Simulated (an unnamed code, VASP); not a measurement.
## BaTiO3: VASP beside the unnamed code

File INCAR:

```
SYSTEM = BaTiO3
ALGO     = Normal         ! electronic algorithm
EDIFF    = 1E-7           ! SCF threshold, eV
ENCUT    = 520            ! plane-wave cutoff, eV
GGA      = PE             ! functional
ISIF     = 2              ! what is computed and relaxed
ISMEAR   = 0              ! smearing method
LASPH    = .TRUE.         ! aspherical terms in the spheres
LCHARG   = .FALSE.        ! write CHGCAR
LDAU     = .TRUE.         ! DFT+U
LDAUJ    = 0 0 0        
LDAUL    = -1 2 -1        ! shell
LDAUPRINT= 1            
LDAUTYPE = 2            
LDAUU    = 0 4 0          ! U, eV
LMAXMIX  = 4              ! l up to which the mixer works
LREAL    = .FALSE.        ! projectors in reciprocal space
LWAVE    = .FALSE.        ! write WAVECAR
NBANDS   = 28             ! bands
NELM     = 150            ! most SCF steps
PREC     = Accurate       ! precision mode
SIGMA    = 0.05           ! smearing width, eV
```

The input KPOINTS:

```
k-points
0
G
  6 6 6
  0 0 0
```

POSCAR

```
BaTiO3
1.0
    2.9461832477      1.7009796911      2.3460535783
   -2.9461832477      1.7009796911      2.3460535783
    0.0000000000     -3.4019593823      2.3460535783
Ba Ti O
1 1 3
Direct
    0.0026800181      0.0026800181      0.0026800181
    0.5127992509      0.5127992509      0.5127992509
    0.4903227049      0.4903227049      0.9825753212
    0.4903227049      0.9825753212      0.4903227049
    0.9825753212      0.4903227049      0.4903227049
```

Input for the unnamed code:

```yaml
crystal:
  lattice:
    - [2.9461832477, 1.7009796911, 2.3460535783]
    - [-2.9461832477, 1.7009796911, 2.3460535783]
    - [0.0, -3.4019593823, 2.3460535783]
  atoms:
    - { symbol: Ba, position: [0.0026800181, 0.0026800181, 0.0026800181] }
    - { symbol: Ti, position: [0.5127992509, 0.5127992509, 0.5127992509] }
    - { symbol: O, position: [0.4903227049, 0.4903227049, 0.9825753212] }
    - { symbol: O, position: [0.4903227049, 0.9825753212, 0.4903227049] }
    - { symbol: O, position: [0.9825753212, 0.4903227049, 0.4903227049] }
basis:
  ecutwfc: 420
kpoints:
  mp_grid: { grid: [6, 6, 6] }
hamiltonian:
  xc: pbe
  hubbard: { sites: [{ species: Ti, l: d, u_eff: 4.0 }] }
scf:
  occupations: { method: gaussian, width: 0.05 }
output:
  forces: true
  stress: true
  eigenvalues: true
```

Change from the starting cell: strain +0.030 along x and y, +0.000 along z, atoms carried along.

Alike in both runs: task single point; functional PBE; k mesh 6 × 6 × 6; occupations gaussian, width 0.05 eV; no spin polarisation; Hubbard terms Ti d U = 4.0 eV.

|  | VASP | unnamed code |
| --- | --- | --- |
| version | VASP 6.6.1 | unnamed code |
| potentials or method | VASP PAW PBE potentials, release 64 (Ba_sv, Ti_sv, O) | scalar-relativistic, plane waves, PAW |
| plane-wave cutoff (eV) | 520 | 420 |
| valence electrons in the cell | 40 | 40 |

VASP gave:

```
gap on the k mesh at the Fermi level (eV)                     : 2.42
least direct gap on the mesh (eV)                             : 2.85
pressure (GPa)                                                : -5.4
traceless stress, the component that is largest in VASP (GPa) : 4.03
rms of the force components (eV/Å)                            : 0.051
```

Task: Estimate the unnamed code's values.

Result: gap on the k mesh at the Fermi level (eV): 2.43; least direct gap on the mesh (eV): 2.84; pressure (GPa): -8.2; traceless stress, the component that is largest in VASP (GPa): 4.22; rms of the force components (eV/Å): 0.202.

The programs project onto different local orbitals, so the same U acts differently, and such runs can settle in different states. Atom by atom the forces differ by 0.197 eV/Å (rms over components).

Neither program's run includes spin-orbit coupling.

Time and hardware:

|  | VASP | unnamed code |
| --- | --- | --- |
| wall time | not given | 5.4 s |
| run on | 1 core | 2 threads |
| processor | Intel Xeon 6975P-C (Granite Rapids) | Arm Neoverse V1 |
| launch command | `mpirun -np 1 vasp_std > vasp.out` | `dft run input.yaml --threads 2 --pin off --max-ram 5120MiB --backend cpu --events-out ev --progress --plain --runs-dir out` |

Each time is that of a single run on a host shared with other jobs, which can slow it. A run may also have computed things that aren't shown. The unnamed code was a development build.
